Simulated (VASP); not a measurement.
# Dy3O2 (P4/mmm) in VASP: a series of runs

Dy3O2 is run at these levels: PBE; tasks: relaxation of cell and atoms, single point.

Everything below comes from runs of VASP 6.6.1. Logs are shortened: lines on timing, memory, paths and dates and some standing lists are left out, and cuts for length are marked.

## 1. The cell of the first run

Symmetry: P4/mmm, No. 123, tetragonal system. The conventional cell has a = 5.020 Å, b = 5.020 Å, c = 3.681 Å, α = 90.00°, β = 90.00°, γ = 90.00°. Dy (site symmetry 4/mmm) has 4 Dy at 2.51 Å within 3.3 Å. Within 3.3 Å of Dy (site symmetry mmm) lie 2 Dy at 2.51 Å and 6 O at 2.51 to 3.11 Å. O (site symmetry 4/mmm) has 2 O at 1.84 Å within 2.4 Å. O (site symmetry 4/mmm) has 2 O at 1.84 Å within 2.4 Å.

The cell was built from a structure type or drawn by symmetry, and may not be a known phase.

## 2. Relaxation of cell and atoms, PBE

The input, INCAR:

```
PREC = Accurate
ENCUT = 600
EDIFF = 1E-7
ISMEAR = 0
SIGMA = 0.1
LREAL = False
LASPH = True
NELM = 200
ALGO = Normal
ISIF = 3
LWAVE = False
LCHARG = False
GGA = PE
IBRION = 2
NSW = 90
EDIFFG = -0.04
GGA_COMPAT = False
NELMIN = 4
LMAXMIX = 6
```

The input, KPOINTS:

```
regular mesh
0
Gamma
  4 4 6
```

The input, POSCAR:

```
Dy3O2
1.0
    5.0200864800      0.0000000000      0.0000000000
    0.0000000000      5.0200864800      0.0000000000
    0.0000000000      0.0000000000      3.6807533900
Dy O
3 2
Direct
    0.5000000000      0.5000000000      0.5000000000
    0.0000000000      0.5000000000      0.5000000000
    0.5000000000      0.0000000000      0.5000000000
    0.0000000000      0.0000000000      0.0000000000
    0.0000000000      0.0000000000      0.5000000000
```

Potentials or basis: VASP PAW PBE potentials, release 64 (Dy_3, O), 4f in core.

Launch:

```sh
$ cat potpaw_PBE.64/Dy_3/POTCAR potpaw_PBE.64/O/POTCAR > POTCAR
$ mpirun -np 1 vasp_std > vasp.out
```

OUTCAR:

```text
PREC = Accurate
   ENCUT = 600
   EDIFF = 1E-7
   ISMEAR = 0
   LREAL = False
   LASPH = True
   NELM = 200
   ISIF = 3
   GGA = PE
   IBRION = 2
   NSW = 90
   EDIFFG = -0.04
   NELMIN = 4

 ion  position               nearest neighbor table
   1  0.500  0.500  0.500-   2 2.51   3 2.51   3 2.51   2 2.51
   2  0.000  0.500  0.500-   1 2.51   5 2.51   5 2.51   1 2.51   3 3.55   3 3.55   3 3.55   3 3.55

   3  0.500  0.000  0.500-   1 2.51   5 2.51   1 2.51   5 2.51   2 3.55   2 3.55   2 3.55   2 3.55

   4  0.000  0.000  0.000-   5 1.84   5 1.84
   5  0.000  0.000  0.500-   4 1.84   4 1.84   2 2.51   3 2.51   2 2.51   3 2.51

  LATTYP: Found a simple tetragonal cell.
 ALAT       =     5.0200864800
 C/A-ratio  =     0.7332051758

  Lattice vectors:

 A1 = (   5.0200864800,   0.0000000000,   0.0000000000)
 A2 = (   0.0000000000,   5.0200864800,   0.0000000000)
 A3 = (   0.0000000000,   0.0000000000,   3.6807533900)

Analysis of symmetry for initial positions (statically):
=====================================================================
 Subroutine PRICEL returns:
 Original cell was already a primitive cell.

 Routine SETGRP: Setting up the symmetry group for a
 simple tetragonal supercell.

 Subroutine GETGRP returns: Found 16 space group operations
 (whereof 16 operations were pure point group operations)
 out of a pool of 16 trial point group operations.

The static configuration has the point symmetry D_4h.

Analysis of symmetry for dynamics (positions and initial velocities):
=====================================================================
 Subroutine PRICEL returns:
 Original cell was already a primitive cell.

 Routine SETGRP: Setting up the symmetry group for a
 simple tetragonal supercell.

 Subroutine GETGRP returns: Found 16 space group operations
 (whereof 16 operations were pure point group operations)
 out of a pool of 16 trial point group operations.

The dynamic configuration has the point symmetry D_4h.

 Subroutine INISYM returns: Found 16 space group operations
 (whereof 16 operations are pure point group operations),
 and found     1 'primitive' translations

----------------------------------------------------------------------------------------

                                     Primitive cell

  volume of cell :      92.7597

  direct lattice vectors                    reciprocal lattice vectors
     5.020086480  0.000000000  0.000000000     0.199199756  0.000000000  0.000000000
     0.000000000  5.020086480  0.000000000     0.000000000  0.199199756  0.000000000
     0.000000000  0.000000000  3.680753390     0.000000000  0.000000000  0.271683510
[... 73 lines left out ...]
   total plane-waves  NPLWV =  48000
   dimension x,y,z NGX =    40 NGY =   40 NGZ =   30
   dimension x,y,z NGXF=    80 NGYF=   80 NGZF=   60
   ions per type =               3   2
   NGX,Y,Z   is equivalent  to a cutoff of  13.25, 13.25, 13.55 a.u.
   NGXF,Y,Z  is equivalent  to a cutoff of  26.49, 26.49, 27.10 a.u.
 SYSTEM =  unknown system
   PREC   = accura    normal or accurate (medium, high low for compatibility)
   ISTART =      0    job   : 0-new  1-cont  2-samecut
   ICHARG =      2    charge: 1-file 2-atom 10-const
   ISPIN  =      1    spin polarized calculation?
   LNONCOLLINEAR =      F non collinear calculations
   LSORBIT =      F    spin-orbit coupling
   LASPH  =      T    aspherical Exc in radial PAW
   ENCUT  =  600.0 eV  44.10 Ry    6.64 a.u.  10.03 10.03  7.35*2*pi/ulx,y,z
   NELM   =    200;   NELMIN=  4; NELMDL= -5     # of ELM steps
   EDIFF  = 0.1E-06   stopping-criterion for ELM
   LREAL  =      F    real-space projection
   EDIFFG = -.4E-01   stopping-criterion for IOM
   NSW    =     90    number of steps for IOM
   IBRION =      2    ionic relax: 0-MD 1-quasi-New 2-CG
   NFREE  =      1    steps in history (QN), initial steepest desc. (CG)
   ISIF   =      3    stress and relaxation
   ISYM   =      2    0-nonsym 1-usesym 2-fastsym
   POTIM  = 0.5000    time-step for ionic-motion
   TEBEG  =    0.0;   TEEND  =   0.0 temperature during run
   PSTRESS=    0.0 pullay stress
   NELECT =      39.0000    total number of electrons
   NUPDOWN=      -1.0000    fix difference up-down
   EMIN   =  10.00;   EMAX   =-10.00  energy-range for DOS
   EFERMI =   0.00;   METHOD = LEGACY
   ISMEAR =     0;   SIGMA  =   0.10  broadening in eV -4-tet -1-fermi 0-gaus
   EFERMI_NEDOS =   21; number of points for ismear=-14 and -15
   IALGO  =     38    algorithm
   IMIX   =      4    mixing-type and parameters
     AMIX     =   0.40;   BMIX     =  1.00
     AMIX_MAG =   1.60;   BMIX_MAG =  1.00
  volume/ion in A,a.u.               =      18.55       125.19
  Fermi-wavevector in a.u.,A,eV,Ry     =   1.226432  2.317620 20.464991  1.504134
  Thomas-Fermi vector in A             =   2.361433
   LORBIT       =      0    0 simple, 1 ext, 2 COOP (PROOUT), +10 PAW based schemes
   GGA     = PE    functional components
   LHFCALC =     F    Hartree Fock is set to
   AEXX    =    0.0000 exact exchange contribution
   IVDW    =     0    specifies the selected vdW correction
   LEPSILON=     F    determine dielectric tensor
   LRPA    =     F    only Hartree local field effects (RPA)
 conjugate gradient relaxation of ions
 non-spin polarized calculation
 Gauss-broadening in eV      SIGMA  =   0.10
  energy-cutoff  :      600.00
  volume of cell :       92.76
 maximum number of plane-waves:      3112
   NGX = 21   NGY = 21   NGZ = 15

--------------------------------------- Ionic step        1  -------------------------------------------

 number of electron      39.0000002 magnetization

 Free energy of the ion-electron system (eV)
  ---------------------------------------------------
  ext. energy  EPLUGINS =         0.00000000
  ---------------------------------------------------
  free energy    TOTEN  =       -20.86793024 eV

  energy without entropy =      -20.84386348  energy(sigma->0) =      -20.85589686

 E-fermi :   3.8471     XC(G=0): -10.6648

 val. band max:        3.8172953167   @ k =   0.2500   0.0000   0.1667
 cond. band min:       3.8505837425   @ k =   0.5000   0.2500   0.0000
 fundamental gap:      0.0332884259
 Fermi energy:         3.8470691571

 k-point     1 :       0.0000    0.0000    0.0000
  band No.  band energies     occupation
      1     -22.1458      2.00000
      2     -22.1458      2.00000
      3     -19.6648      2.00000
      4     -19.3839      2.00000
      5     -19.3839      2.00000
      6     -19.3500      2.00000
[... 807 lines left out ...]
--------------------------------------- Ionic step        6  -------------------------------------------

 number of electron      38.9999996 magnetization

 Free energy of the ion-electron system (eV)
  ---------------------------------------------------
  ext. energy  EPLUGINS =         0.00000000
  ---------------------------------------------------
  free energy    TOTEN  =       -21.49404151 eV

  energy without entropy =      -21.46230916  energy(sigma->0) =      -21.47817533

 E-fermi :   2.7217     XC(G=0):  -9.8758

 val. band max:        2.7158733532   @ k =   0.2500   0.2500   0.1667
 cond. band min:       2.7463545741   @ k =   0.5000   0.2500   0.3333
 fundamental gap:      0.0304812209
 Fermi energy:         2.7217431983

 k-point     1 :       0.0000    0.0000    0.0000
  band No.  band energies     occupation
      1     -22.1203      2.00000
      2     -22.1203      2.00000
      3     -20.8359      2.00000
      4     -20.7427      2.00000
      5     -20.7084      2.00000
      6     -20.7084      2.00000
[... 645 lines left out ...]
  FREE ENERGIE OF THE ION-ELECTRON SYSTEM (eV)
  ---------------------------------------------------
  free  energy   TOTEN  =       -21.4940415056 eV

  energy  without entropy=      -21.4623091620  energy(sigma->0) =      -21.47817533

 reached required accuracy - stopping structural energy minimisation
```

OSZICAR:

```text
N       E                     dE             d eps       ncg     rms          rms(c)
DAV:   1     0.328921395301E+03    0.32892E+03   -0.19293E+04  1104   0.176E+03
DAV:   2     0.356262241353E+02   -0.29330E+03   -0.29010E+03  1112   0.551E+02
DAV:   3    -0.172568954950E+02   -0.52883E+02   -0.51314E+02  1713   0.118E+02
DAV:   4    -0.222334537631E+02   -0.49766E+01   -0.47849E+01  1624   0.340E+01
[... 73 lines left out ...]
DAV:   6    -0.214940541128E+02    0.27390E-03   -0.13637E-03  1637   0.234E-01    0.492E-02
DAV:   7    -0.214940508780E+02    0.32349E-05   -0.46160E-04  1567   0.135E-01    0.322E-02
DAV:   8    -0.214940412358E+02    0.96422E-05   -0.58481E-05  1525   0.444E-02    0.100E-02
DAV:   9    -0.214940414390E+02   -0.20321E-06   -0.64179E-06  1547   0.156E-02    0.320E-03
DAV:  10    -0.214940415056E+02   -0.66565E-07   -0.56776E-07  1248   0.529E-03
   6 F= -.21494042E+02 E0= -.21478175E+02  d E =-.972570E-02
```

CONTCAR:

```text
Dy3O2
   1.00000000000000
     5.4961414284589640    0.0000000000000000   -0.0000000000000000
     0.0000000000000000    5.4961414284589640    0.0000000000000000
    -0.0000000000000000   -0.0000000000000000    3.6827318818860775
  Dy              O
     3     2
Direct
     0.5000000000000000    0.5000000000000000    0.5000000000000000
     1.0000000000000000    0.5000000000000000    0.5000000000000000
     0.5000000000000000    1.0000000000000000    0.5000000000000000
     1.0000000000000000    1.0000000000000000    1.0000000000000000
     1.0000000000000000    1.0000000000000000    0.5000000000000000

  0.00000000E+00  0.00000000E+00  0.00000000E+00
  0.00000000E+00  0.00000000E+00  0.00000000E+00
  0.00000000E+00  0.00000000E+00  0.00000000E+00
  0.00000000E+00  0.00000000E+00  0.00000000E+00
  0.00000000E+00  0.00000000E+00  0.00000000E+00
```

It took 4.7 min on 1 thread of Intel Xeon Platinum 8124M at 3.00GHz (Skylake/Cascade Lake), shared host; peak memory 0.26 GiB.

Results:

```
Free energy                           : -21.4940 eV
Relaxed volume                        : 22.25 Å³/atom
Relaxed cell                          : a = 5.496 Å, b = 5.496 Å, c = 3.683 Å, α = 90.00°, β = 90.00°, γ = 90.00°
Space group after relaxing (to 0.1 Å) : P4/mmm (No. 123)
Energy gained by relaxing             : 125.2 meV/atom
Ionic steps                           : 6
Pressure after relaxing               : 0.0 GPa
Band gap on the k mesh                : zero (an odd number of electrons rules out a gap without spin polarisation)
```

The path:
```tsv
step	energy change (eV)	largest force (eV/Å)	pressure (GPa)	volume (Å³)
1	0.0000	0.0000	9.34	92.76
2	-0.5884	0.0000	1.02	107.92
3	-0.6151	0.0000	-0.19	111.52
4	-0.6164	0.0000	-0.60	112.67
5	-0.6164	0.0000	-0.45	112.25
6	-0.6261	0.0000	0.04	111.25
```

Final structure:
```
Dy O
1.0
     5.49614    0.00000    0.00000
     0.00000    5.49614    0.00000
     0.00000    0.00000    3.68273
Dy O
3 2
Direct
  0.50000 0.50000 0.50000
  0.00000 0.50000 0.50000
  0.50000 0.00000 0.50000
  0.00000 0.00000 0.00000
  0.00000 0.00000 0.50000
```

Caveat: the volume moved by over 15 % at a fixed basis, so the end points are rough; spin-orbit coupling is left out, which moves the levels of the heavy elements; the 4f electrons are frozen in the core, so they carry no moment and show no levels; an odd number of electrons without spin polarisation forces a metal; a magnetic or distorted state may lie lower; the run has no spin polarisation. With open d or f shells a metallic result of PBE can be an artefact of self-interaction; +U or a hybrid may open a gap.

## 3. Single point, PBE

This run uses another cell than the first one, of 21.46 Å³/atom.

The input, INCAR:

```
SYSTEM = Dy3O2
ALGO     = Normal         ! electronic algorithm
EDIFF    = 1E-6           ! SCF threshold, eV
ENCUT    = 600            ! plane-wave cutoff, eV
GGA      = PE             ! functional
GGA_COMPAT= .FALSE.      
ISIF     = 2              ! what is computed and relaxed
ISMEAR   = 0              ! smearing method
LASPH    = .TRUE.         ! aspherical terms in the spheres
LCHARG   = .FALSE.        ! write CHGCAR
LMAXMIX  = 6              ! l up to which the mixer works
LREAL    = .FALSE.        ! projectors in reciprocal space
LWAVE    = .FALSE.        ! write WAVECAR
NBANDS   = 28             ! bands
NELM     = 200            ! most SCF steps
PREC     = Accurate       ! precision mode
SIGMA    = 0.1            ! smearing width, eV
```

The input, KPOINTS:

```
k-points
0
G
  8 8 10
  0 0 0
```

POSCAR: that of step 2 with these lines changed.

```diff
@@ -2,5 +2,5 @@
 1.0
-    5.0200864800      0.0000000000      0.0000000000
-    0.0000000000      5.0200864800      0.0000000000
-    0.0000000000      0.0000000000      3.6807533900
+    5.4332022096      0.0000000000      0.0000000000
+    0.0000000000      5.4332022096      0.0000000000
+    0.0000000000      0.0000000000      3.6348450420
 Dy O
```

Potentials or basis: VASP PAW PBE potentials, release 64 (Dy_3, O), 4f in core.

Launch:

```sh
$ cat potpaw_PBE.64/Dy_3/POTCAR potpaw_PBE.64/O/POTCAR > POTCAR
$ mpirun -np 1 vasp_std > vasp.out
```

It took 5 min on 1 thread of Intel Xeon Platinum 8124M at 3.00GHz (Skylake/Cascade Lake), shared host; peak memory 0.43 GiB.

Results (log left out):

| Item | Value |
| --- | --- |
| Free energy | -21.5722 eV |
| Pressure | 0.4 GPa |
| Band gap on the k mesh | zero (an odd number of electrons rules out a gap without spin polarisation) |

Stress tensor (GPa, compression positive):
```
 0.71  0.00  0.00
 0.00  0.71  0.00
 0.00  0.00 -0.08
```

Levels at points of the mesh, in eV from the Fermi level:
```tsv
k point	band 18	band 19	band 20	band 21	band 22	band 23
(0.00, 0.00, 0.00)	-0.69	-0.55	-0.55	0.12	0.96	0.96
(0.50, 0.00, 0.00)	-0.60	-0.26	-0.19	0.96	1.08	1.41
(0.50, 0.50, 0.00)	0.11	0.11	0.87	1.66	1.66	2.57
(0.00, 0.00, 0.50)	-1.16	-1.16	-1.01	-0.78	-0.75	0.85
(0.50, 0.00, 0.50)	-1.10	-0.76	-0.13	0.13	0.14	1.89
(0.50, 0.50, 0.50)	-0.76	0.57	0.57	1.22	1.70	1.87
```

Caveat: spin-orbit coupling is left out, which moves the levels of the heavy elements; the 4f electrons are frozen in the core, so they carry no moment and show no levels; an odd number of electrons without spin polarisation forces a metal; a magnetic or distorted state may lie lower; the run has no spin polarisation. With open d or f shells a metallic result of PBE can be an artefact of self-interaction; +U or a hybrid may open a gap.
